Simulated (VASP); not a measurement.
# Hf3Pt in VASP: notebook

The runs below take Hf3Pt through single point, with PBE.

All numbers are computed with VASP 6.6.1; they aren't measurements. Logs are shortened: lines on timing, memory, paths and dates and some standing lists are left out, and cuts for length are marked.

## 1. The cell of the first run

Symmetry: P6_3/mmc, No. 194, hexagonal system. Conventional cell: a = 5.989 Å, b = 5.989 Å, c = 5.140 Å, α = 90.00°, β = 90.00°, γ = 120.00°. Within 3.9 Å of Pt (site symmetry -6m2) lie 12 Hf at 2.99 to 3.07 Å. Hf (site symmetry mm2) has 8 Hf at 2.90 to 3.13 Å and 4 Pt at 2.99 to 3.07 Å within 3.8 Å.

## 2. Single point, PBE

The input, INCAR:

```
ALGO = Fast
EDIFF = 1E-6
ENCUT = 520
GGA = PE
ISIF = 2
ISMEAR = -1
LASPH = T
LCHARG = T
LELF = T
LREAL = F
LVHAR = T
LWAVE = F
NBANDS = 50
NELM = 60
PREC = Accurate
SIGMA = 0.05
```

The input, KPOINTS:

```
k-points
0
Gamma
  5 5 5
```

The input, POSCAR:

```
Hf3Pt
1.0
    5.9885540451      0.0000000000      0.0000000000
   -2.9942770225      5.1862399350      0.0000000000
    0.0000000000      0.0000000000      5.1395300000
Pt Hf
2 6
Direct
    0.3333333333      0.6666666667      0.7500000000
    0.6666666667      0.3333333333      0.2500000000
    0.1717220050      0.3434440100      0.2500000000
    0.1717220050      0.8282779950      0.2500000000
    0.6565559900      0.8282779950      0.2500000000
    0.8282779950      0.6565559900      0.7500000000
    0.8282779950      0.1717220050      0.7500000000
    0.3434440100      0.1717220050      0.7500000000
```

Potentials or basis: VASP PAW PBE potentials, release 64 (Pt, Hf_pv).

Started as:

```console
> cat potpaw_PBE.64/Pt/POTCAR potpaw_PBE.64/Hf_pv/POTCAR > POTCAR
> mpirun -np 1 vasp_std > vasp.out
```

OUTCAR:

```text
EDIFF = 1E-6
   ENCUT = 520
   GGA = PE
   ISIF = 2
   ISMEAR = -1
   LASPH = T
   LREAL = F
   NELM = 60
   PREC = Accurate

 ion  position               nearest neighbor table
   1  0.333  0.667  0.750-   8 2.99   6 2.99   7 2.99   7 2.99   8 2.99   6 2.99   4 3.07   4 3.07
                             3 3.07   3 3.07   5 3.07   5 3.07
   2  0.667  0.333  0.250-   5 2.99   3 2.99   4 2.99   4 2.99   5 2.99   3 2.99   7 3.07   7 3.07
                             6 3.07   6 3.07   8 3.07   8 3.07
   3  0.172  0.343  0.250-   4 2.90   5 2.90   2 2.99   2 2.99   1 3.07   1 3.07   4 3.09   5 3.09
                             8 3.13   8 3.13   7 3.13   7 3.13
   4  0.172  0.828  0.250-   3 2.90   5 2.90   2 2.99   2 2.99   1 3.07   1 3.07   3 3.09   5 3.09
                             8 3.13   8 3.13   6 3.13   6 3.13
   5  0.657  0.828  0.250-   4 2.90   3 2.90   2 2.99   2 2.99   1 3.07   1 3.07   4 3.09   3 3.09
                             6 3.13   6 3.13   7 3.13   7 3.13
   6  0.828  0.657  0.750-   7 2.90   8 2.90   1 2.99   1 2.99   2 3.07   2 3.07   7 3.09   8 3.09
                             5 3.13   5 3.13   4 3.13   4 3.13
   7  0.828  0.172  0.750-   6 2.90   8 2.90   1 2.99   1 2.99   2 3.07   2 3.07   6 3.09   8 3.09
                             5 3.13   5 3.13   3 3.13   3 3.13
   8  0.343  0.172  0.750-   7 2.90   6 2.90   1 2.99   1 2.99   2 3.07   2 3.07   7 3.09   6 3.09
                             3 3.13   3 3.13   4 3.13   4 3.13

  LATTYP: Found a hexagonal cell.
 ALAT       =     5.9885540451
 C/A-ratio  =     0.8582255351

  Lattice vectors:

 A1 = (   5.9885540451,   0.0000000000,   0.0000000000)
 A2 = (  -2.9942770225,   5.1862399350,   0.0000000000)
 A3 = (   0.0000000000,   0.0000000000,   5.1395300000)

Analysis of symmetry for initial positions (statically):
=====================================================================
 Subroutine PRICEL returns:
 Original cell was already a primitive cell.

 Routine SETGRP: Setting up the symmetry group for a
 hexagonal supercell.

 Subroutine GETGRP returns: Found 24 space group operations
 (whereof 12 operations were pure point group operations)
 out of a pool of 24 trial point group operations.

The static configuration has the point symmetry D_3d.
 The point group associated with its full space group is D_6h.

Analysis of symmetry for dynamics (positions and initial velocities):
=====================================================================
 Subroutine PRICEL returns:
 Original cell was already a primitive cell.

 Routine SETGRP: Setting up the symmetry group for a
 hexagonal supercell.

[... 114 lines left out ...]
   ISYM   =      2    0-nonsym 1-usesym 2-fastsym
   POTIM  = 0.5000    time-step for ionic-motion
   TEBEG  =    0.0;   TEEND  =   0.0 temperature during run
   PSTRESS=    0.0 pullay stress
   NELECT =      80.0000    total number of electrons
   NUPDOWN=      -1.0000    fix difference up-down
   EMIN   =  10.00;   EMAX   =-10.00  energy-range for DOS
   EFERMI =   0.00;   METHOD = LEGACY
   ISMEAR =    -1;   SIGMA  =   0.05  broadening in eV -4-tet -1-fermi 0-gaus
   EFERMI_NEDOS =   21; number of points for ismear=-14 and -15
   IALGO  =     68    algorithm
   IMIX   =      4    mixing-type and parameters
     AMIX     =   0.40;   BMIX     =  1.00
     AMIX_MAG =   1.60;   BMIX_MAG =  1.00
  volume/ion in A,a.u.               =      19.95       134.65
  Fermi-wavevector in a.u.,A,eV,Ry     =   1.300386  2.457373 23.007490  1.691003
  Thomas-Fermi vector in A             =   2.431588
   LORBIT       =      0    0 simple, 1 ext, 2 COOP (PROOUT), +10 PAW based schemes
   GGA     = PE    functional components
   LHFCALC =     F    Hartree Fock is set to
   AEXX    =    0.0000 exact exchange contribution
   IVDW    =     0    specifies the selected vdW correction
   LEPSILON=     F    determine dielectric tensor
   LRPA    =     F    only Hartree local field effects (RPA)
 non-spin polarized calculation
 RMM-DIIS sequential band-by-band and
  energy-cutoff  :      520.00
  volume of cell :      159.62
 maximum number of plane-waves:      4331
 NGX is ok and might be reduce to    48
   NGX = 23   NGY = 23   NGZ = 19

 number of electron      80.0000010 magnetization

 Free energy of the ion-electron system (eV)
  ---------------------------------------------------
  ext. energy  EPLUGINS =         0.00000000
  ---------------------------------------------------
  free energy    TOTEN  =       -74.87431554 eV

  energy without entropy =      -74.80596088  energy(sigma->0) =      -74.84013821

 E-fermi :   6.1832     XC(G=0): -11.8392

 val. band max:        6.1694131730   @ k =   0.0000   0.0000   0.0000
 cond. band min:       6.1960156055   @ k =   0.4000   0.2000   0.2000
 fundamental gap:      0.0266024325
 Fermi energy:         6.1832177149

 k-point     1 :       0.0000    0.0000    0.0000
  band No.  band energies     occupation
      1     -24.8658      2.00000
      2     -24.7233      2.00000
      3     -24.6681      2.00000
      4     -24.5354      2.00000
      5     -24.5354      2.00000
      6     -24.4854      2.00000
[... 784 lines left out ...]
     49       8.3022      0.00000
     50       9.0886      0.00000

------------------------ aborting loop because EDIFF is reached ----------------------------------------

  FORCE on cell =-STRESS in cart. coord.  units (eV):
  Direction    XX          YY          ZZ          XY          YZ          ZX
  --------------------------------------------------------------------------------------
  -------------------------------------------------------------------------------------
  Total       -0.4321064     -0.4321064     -0.5666602     -0.0000000      0.0000000      0.0000000
  in kB       -4.3371390     -4.3371390     -5.6876824     -0.0000000      0.0000000      0.0000000
  external PRESSURE =      -4.7873201 kB  Pullay stress =       0.0000000 kB

 VOLUME and BASIS-vectors are now :
 -----------------------------------------------------------------------------
  energy-cutoff  :      520.00
  volume of cell :      159.62
      direct lattice vectors                 reciprocal lattice vectors
     5.988554045  0.000000000  0.000000000     0.166985218  0.096408960  0.000000000
    -2.994277022  5.186239935  0.000000000     0.000000000  0.192817921  0.000000000
     0.000000000  0.000000000  5.139530000     0.000000000  0.000000000  0.194570321

 POSITION                                       TOTAL-FORCE (eV/Angst)
 -----------------------------------------------------------------------------------
     -0.00000      3.45749      3.85465         0.000000     -0.000000      0.000000
      2.99428      1.72875      1.28488         0.000000     -0.000000      0.000000
      0.00000      1.78118      1.28488        -0.000000     -0.071063     -0.000000
     -1.45173      4.29565      1.28488        -0.061543      0.035532     -0.000000
      1.45173      4.29565      1.28488         0.061543      0.035532      0.000000
      2.99428      3.40506      3.85465         0.000000      0.071063      0.000000
      4.44600      0.89059      3.85465         0.061543     -0.035532      0.000000
      1.54255      0.89059      3.85465        -0.061543     -0.035532      0.000000
 -----------------------------------------------------------------------------------
    total drift:                               -0.000000      0.000000     -0.000000

  FREE ENERGIE OF THE ION-ELECTRON SYSTEM (eV)
  ---------------------------------------------------
  free  energy   TOTEN  =       -74.8743155420 eV

  energy  without entropy=      -74.8059608790  energy(sigma->0) =      -74.84013821
```

OSZICAR:

```text
N       E                     dE             d eps       ncg     rms          rms(c)
DAV:   1     0.418431168657E+03    0.41843E+03   -0.42861E+04  1508   0.155E+03
DAV:   2    -0.488182486390E+02   -0.46725E+03   -0.44488E+03  1658   0.394E+02
DAV:   3    -0.776936140184E+02   -0.28875E+02   -0.26799E+02  1992   0.608E+01
DAV:   4    -0.785676717820E+02   -0.87406E+00   -0.84751E+00  1790   0.102E+01
DAV:   5    -0.785919895583E+02   -0.24318E-01   -0.24239E-01  1800   0.155E+00    0.120E+02
RMM:   6    -0.758748584650E+02    0.27171E+01   -0.93713E+00  1501   0.108E+01    0.657E+01
RMM:   7    -0.757847343027E+02    0.90124E-01   -0.79374E+00  1626   0.964E+00    0.203E+01
RMM:   8    -0.748893074387E+02    0.89543E+00   -0.35173E+00  1530   0.712E+00    0.297E+00
RMM:   9    -0.748723321272E+02    0.16975E-01   -0.39079E-01  1976   0.197E+00    0.191E+00
RMM:  10    -0.748744267064E+02   -0.20946E-02   -0.88950E-02  2081   0.778E-01    0.826E-01
RMM:  11    -0.748741122641E+02    0.31444E-03   -0.85314E-03  1967   0.270E-01    0.211E-01
RMM:  12    -0.748744256314E+02   -0.31337E-03   -0.25167E-03  1893   0.173E-01    0.176E-01
RMM:  13    -0.748743345778E+02    0.91054E-04   -0.17433E-03  1814   0.135E-01    0.102E-01
RMM:  14    -0.748743193554E+02    0.15222E-04   -0.30899E-04  2054   0.456E-02    0.484E-02
RMM:  15    -0.748743142107E+02    0.51447E-05   -0.75803E-05  1532   0.261E-02    0.320E-02
RMM:  16    -0.748743151363E+02   -0.92564E-06   -0.17020E-05  1704   0.108E-02    0.666E-03
RMM:  17    -0.748743155420E+02   -0.40568E-06   -0.42375E-06  1344   0.460E-03
   1 F= -.74874316E+02 E0= -.74840138E+02  d E =-.683547E-01
```

stdout:

```text
POSCAR found type information on POSCAR PtHf
 POSCAR found :  2 types and       8 ions
 scaLAPACK will be used
 LDA part: xc-table for (Slater+PW92), standard interpolation
 POSCAR, INCAR and KPOINTS ok, starting setup
 FFT: planning ... GRIDC
 FFT: planning ... GRID_SOFT
 FFT: planning ... GRID
 WAVECAR not read
 entering main loop
```

It took 4.9 min on 1 thread of Oxide Virtual Turin-like, shared host; peak memory 0.31 GiB.

What came out:

- Free energy: -74.8743 eV
- Pressure: -0.5 GPa
- Largest force: 0.071 eV/Å
- Band gap on the k mesh: zero (bands 40 and 41 overlap by 0.32 eV)

Forces on the atoms (eV/Å):
```
Pt   0.000  0.000  0.000
Pt   0.000  0.000  0.000
Hf   0.000 -0.071  0.000
Hf  -0.062  0.036  0.000
Hf   0.062  0.036  0.000
Hf   0.000  0.071  0.000
Hf   0.062 -0.036  0.000
Hf  -0.062 -0.036  0.000
```

Caveat: spin-orbit coupling is left out, which moves the levels of the heavy elements.

(Continued in part 2 of 2.)
